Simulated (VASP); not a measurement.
BiPt3, 4 atoms in the cell. The structure is cubic, space group Pm-3m (No. 221). The conventional cell has a = 4.126 Å, b = 4.126 Å, c = 4.126 Å, α = 90.00°, β = 90.00°, γ = 90.00°. Within 3.8 Å of Bi (site symmetry m-3m) lie 12 Pt at 2.92 Å. Pt (site symmetry 4/mmm) has 4 Bi at 2.92 Å and 8 Pt at 2.92 Å within 3.8 Å. 

| Item | Value |
| --- | --- |
| Program | VASP 6.6.1 |
| Task | single point |
| Functional | PBE |
| Potentials or basis | VASP PAW PBE potentials, release 64 (Bi_d, Pt) |
| Cutoff | 400 eV |
| k mesh | 8 × 8 × 8 |
| Occupations | fermi-dirac, width 0.0342 eV |
| Spin | no spin polarisation |
| Dipole correction | no |
| k mesh for the DOS | 12 × 12 × 12 |
| Occupations for the DOS | tetrahedron |
| Further INCAR settings | ALGO = Normal; EDIFF = 1e-06; NBANDS = 30 |

Potentials or basis: VASP PAW PBE potentials, release 64 (Bi_d, Pt).

Command:

```bash
$ cat potpaw_PBE.64/Bi_d/POTCAR potpaw_PBE.64/Pt/POTCAR > POTCAR
$ cp INCAR.step1 INCAR
$ cp KPOINTS.step1 KPOINTS
$ mpirun -np 1 vasp_std > vasp.out
$ cp INCAR.step2 INCAR
$ cp KPOINTS.step2 KPOINTS
$ mpirun -np 1 vasp_std > vasp.out
```

Hardware: 1 thread of Intel Xeon 8481C, on a shared host.

Task: Estimate the wall time of this run.

Result: Wall time 94 s on 1 thread of Intel Xeon 8481C, with other jobs on the host, peak memory 0.23 GiB. Counts: k points 84.
